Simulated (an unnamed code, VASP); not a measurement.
**Two plane-wave programs on ZnSe**

```
CELL_PARAMETERS angstrom
0.04649 2.84969 2.84969
2.84969 0.04649 2.84969
2.84969 2.84969 0.04649
ATOMIC_POSITIONS crystal
Zn 0.00140 0.00140 0.00140
Se 0.24860 0.24860 0.24860
```

Change from the starting cell: strained cell.

Alike in both runs: task relaxation of the atoms; functional PBEsol; k mesh 9 × 9 × 9; occupations gaussian, width 0.02 eV; no spin polarisation.

|  | VASP | unnamed code |
| --- | --- | --- |
| version | VASP 6.6.1 | unnamed code |
| potentials or method | VASP PAW PBE potentials, release 64 (Zn, Se), cutoff 450 eV | scalar-relativistic, plane waves, PAW |
| valence electrons in the cell | 18 | 28 |

```tsv
	VASP	unnamed code	unnamed code less VASP
gap on the k mesh at the Fermi level, each at its own relaxed structure (eV)	1.14	1.14	-0.002
```

VASP's potentials were made for PBE, not for PBEsol. VASP's potentials hold 18 valence electrons a cell and the unnamed code's 28, so a difference there can come from the potentials and not from the codes. The unnamed code's warnings: stress scf threshold loose.

Run times:

- unnamed code: 4.2 s of wall time on 4 threads of an Intel Xeon Platinum 8488C (Sapphire Rapids), started by `dft run input.yaml --threads 4 --pin off --max-ram 8192MiB --backend cpu --events-out ev --progress --plain --runs-dir out`.

Each run was timed once on a shared host, so it is rough. The unnamed code's time covers its whole relaxation, of 2 steps. The unnamed code was a development build. These times show the scale of the cost.
